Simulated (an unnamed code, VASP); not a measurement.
One calculation of GaAs, two programs

```
Ga As
1.0
    -0.05304    2.83671    2.83671
     2.83671   -0.05304    2.83671
     2.83671    2.83671   -0.05304
Ga As
1 1
Direct
  0.99884 0.99884 0.99884
  0.25116 0.25116 0.25116
```

Change from the starting cell: epitaxial_111 strain +2.0%.

Alike in both runs: task single point; functional PBE; k mesh 8 × 8 × 8; occupations fermi-dirac, width 0.02 eV; no spin polarisation.

```csv
,VASP,unnamed code
version,VASP 6.6.1,unnamed code
potentials or method,"VASP PAW PBE potentials, release 64 (Ga_d, As_d)","plane waves, PAW"
plane-wave cutoff (eV),510,420
valence electrons in the cell,28,28
```

|  | VASP | unnamed code | unnamed code less VASP |
| --- | --- | --- | --- |
| pressure (GPa) | 0.6 | 0.6 | +0.04 |
| traceless stress, the component that is largest in VASP (GPa) | 0.97 | 0.97 | +0.001 |
| rms of the force components (eV/Å) | 0.014 | 0.014 | -0.0001 |

Atom by atom the forces differ by 0.000 eV/Å (rms over components).

Run times:

- unnamed code: 2.2 s of wall time on 2 threads of an AMD EPYC 7R13 (Zen 3), started by `dft run input.yaml --threads 2 --pin off --max-ram 29491MiB --backend cpu --events-out ev --progress --plain --runs-dir out`.

Each run was timed once on a shared host, so it is rough. A run may also have computed things that aren't shown. The unnamed code was a development build.
